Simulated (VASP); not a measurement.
Wanted: the native input for a VASP 6.6.1 run.

```
Task                   : relaxation of cell and atoms
Functional             : PBE
Potentials or basis    : VASP PAW PBE potentials, release 64 (Pt)
Cutoff                 : 600 eV
k mesh                 : 13 × 13 × 4
Occupations            : fermi-dirac, width 0.05 eV
Spin                   : collinear spin
Starting moments       : [1.0, 1.0, 1.0, 1.0] μB
Dipole correction      : no
Further INCAR settings : ALGO = Normal; EDIFF = 1e-06; IBRION = 2; EDIFFG = -0.01; NSW = 80; ISIF = 3
```

The structure of Pt lies in POSCAR:

```
Pt
1.0
    2.7740467412      0.0000000000      0.0000000000
   -1.3870233706      2.4023949491      0.0000000000
    0.0000000000      0.0000000000      9.0600366567
Pt
4
Direct
    0.0000000000      0.0000000000      0.0000000000
    0.0000000000      0.0000000000      0.5000000000
    0.3333333333      0.6666666667      0.2500000000
    0.6666666667      0.3333333333      0.7500000000
```

This isn't the form of Pt at room conditions, which is fcc.

One way to write it, as run:

INCAR

```
SYSTEM = Pt
ALGO = Normal ; EDIFF = 1E-6
EDIFFG = -0.01 ; ENCUT = 600
GGA = PE ; IBRION = 2
ISIF = 3 ; ISMEAR = -1
ISPIN = 2 ; LASPH = .TRUE.
LCHARG = .FALSE. ; LMAXMIX = 4
LORBIT = 11 ; LREAL = .FALSE.
LWAVE = .FALSE. ; MAGMOM = 1 1 1 1
NELM = 150 ; NSW = 80
PREC = Accurate ; SIGMA = 0.05
```

KPOINTS

```
k-points
0
G
  13 13 4
  0 0 0
```

Potentials or basis: VASP PAW PBE potentials, release 64 (Pt).

Launch:

```sh
$ cat potpaw_PBE.64/Pt/POTCAR > POTCAR
$ mpirun -np 1 vasp_std > vasp.out
```

Results of the run:

```
Relaxed volume                                        : 15.66 Å³/atom
Relaxed cell                                          : a = 2.783 Å, b = 2.783 Å, c = 9.345 Å, α = 90.00°, β = 90.00°, γ = 120.00°
Space group after relaxing (to 0.1 Å)                 : P6_3/mmc (No. 194)
Energy gained by relaxing                             : 20.1 meV/atom
Ionic steps                                           : 8
Pressure after relaxing                               : 0.0 GPa
Band gap on the k mesh                                : zero (filled and empty bands overlap)
Net moment                                            : 0.00 μB per cell
Valence electrons inside the program's atomic spheres : Pt 9.20, 9.21 (each value once)
```

Caveat: spin-orbit coupling is left out, which moves the levels of the heavy elements.

It took 7.8 min on 1 thread of AMD EPYC 9R45 96-Core Processor (Zen 5), on a shared host, peak memory 0.32 GiB.
